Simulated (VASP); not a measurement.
Wanted: the native input for a VASP 6.6.1 run.

| Quantity | Value |
| --- | --- |
| Task | single point |
| Functional | PBEsol |
| Potentials or basis | VASP PAW PBE potentials, release 64 (Al, Hf_pv, O) |
| Cutoff | 520 eV |
| k mesh | 2 × 4 × 4 |
| Occupations | gaussian, width 0.1 eV |
| Spin | no spin polarisation |
| Dipole correction | no |
| Further INCAR settings | LREAL = Auto; ALGO = Normal; EDIFF = 1e-06; NBANDS = 95 |

The structure of Hf6Al2O15 lies in POSCAR:

```
Hf6Al2O15
1.0
    7.3293285341      6.8398912450      0.0000000000
   -3.6283067357      3.3835880912      0.0000000000
    0.0000000000      0.0000000000      5.1481618471
Al Hf O
2 6 15
Direct
   -0.0076593953      0.5764344673      0.4687759081
    0.2576593953     -0.0764344673      0.4687759081
    0.4883809400      0.4919032767      0.5171981905
    0.7616190600      0.0080967233      0.5171981905
   -0.0058549258     -0.0469422641     -0.0241026748
    0.5145472588     -0.0057470319     -0.0021571019
    0.2558549258      0.5469422641     -0.0241026748
    0.7354527412      0.5057470319     -0.0021571019
    0.6250000000      0.2500000000      0.7016802143
    0.3748207022      0.7978865860      0.7124912421
    0.8751792978      0.7021134140      0.7124912421
    0.1250000000      0.7500000000      0.7074773784
    0.6250000000      0.7500000000      0.7764047191
    0.4143386065      0.3317915487      0.8975746607
    0.8356613935      0.1682084513      0.8975746607
    0.1250000000      0.7500000000      0.2419802268
    0.6250000000      0.7500000000      0.2804825371
    0.3145830042      0.2726379919      0.4079802133
    0.9354169958      0.2273620081      0.4079802133
    0.1250000000      0.2500000000     -0.0670166318
    0.6250000000      0.2500000000      0.2404878898
    0.3763860788      0.7813317998      0.2328874551
    0.8736139212      0.7186682002      0.2328874551
```

One way to write it, as run:

INCAR

```
PREC = Accurate ; ENCUT = 520
EDIFF = 1E-6 ; ISMEAR = 0
SIGMA = 0.1 ; LREAL = Auto
LASPH = True ; NELM = 100
ALGO = Normal ; ISIF = 2
LWAVE = False ; LCHARG = True
GGA = PS ; LELF = True
LVHAR = True ; NBANDS = 95
```

KPOINTS

```
regular mesh
0
Gamma
  2 4 4
```

Potentials or basis: VASP PAW PBE potentials, release 64 (Al, Hf_pv, O).

Launch:

```sh
$ cat potpaw_PBE.64/Al/POTCAR potpaw_PBE.64/Hf_pv/POTCAR potpaw_PBE.64/O/POTCAR > POTCAR
$ mpirun -np 1 vasp_std > vasp.out
```

Results of the run:

```
Pressure               : -2.3 GPa
Largest force          : 0.140 eV/Å
Band gap on the k mesh : 4.03 eV (least direct gap 4.05 eV)
```

Caveat: the PAW data sets were made with another functional, which shifts forces and pressure a little; spin-orbit coupling is left out, which moves the levels of the heavy elements.

Wall time 11 min on 1 thread of Intel(R) Xeon(R) Platinum 8488C (Sapphire Rapids), on a shared host, peak memory 0.51 GiB.
